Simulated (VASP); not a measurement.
Write the native input for VASP 6.6.1 that does the following.

```yaml
Task: single point
Functional: revPBE
Dispersion: D4
Potentials_or_basis: VASP PAW PBE potentials, release 64 (Si, C)
Cutoff: 600 eV
k_mesh: 8 × 8 × 6
Occupations: gaussian, width 0.05 eV
Spin: no spin polarisation
Dipole_correction: no
Further_INCAR_settings: ALGO = Normal; EDIFF = 1e-06; NBANDS = 16
```

The structure of SiC lies in POSCAR:

```
SiC
1.0
    3.0541777898      0.0000000000      0.0000000000
   -1.5270888949      2.6449955537      0.0000000000
    0.0000000000      0.0000000000      5.0145235443
Si C
2 2
Direct
    0.3333333333      0.6666666667      0.0046608686
    0.6666666667      0.3333333333      0.5046608686
    0.3333333333      0.6666666667      0.3803391314
    0.6666666667      0.3333333333      0.8803391314
```

One way to write it, as run:

INCAR

```
ALGO = Normal
EDIFF = 1E-6
ENCUT = 600
GGA = RE
GGA_COMPAT = F
ISIF = 2
ISMEAR = 0
IVDW = 13
LASPH = T
LCHARG = F
LREAL = F
LWAVE = F
NBANDS = 16
NELM = 120
PREC = Accurate
SIGMA = 0.05
```

KPOINTS

```
k-points
0
Gamma
  8 8 6
```

Potentials or basis: VASP PAW PBE potentials, release 64 (Si, C).

Launch:

```console
$ cat potpaw_PBE.64/Si/POTCAR potpaw_PBE.64/C/POTCAR > POTCAR
$ mpirun -np 1 vasp_std > vasp.out
```

Results of the run:

```json
{"Pressure": "0.9 GPa", "Largest force": "0.003 eV/Å", "Band gap on the k mesh": "2.51 eV (least direct gap 4.04 eV)", "Dispersion energy per atom": "-0.658 eV"}
```

Caveat: the PAW data sets were made with another functional, which shifts forces and pressure a little.

It took 18 s on 1 thread of Intel(R) Xeon(R) Platinum 8259CL CPU @ 2.50GHz (Skylake/Cascade Lake), on a shared host, peak memory 0.17 GiB.
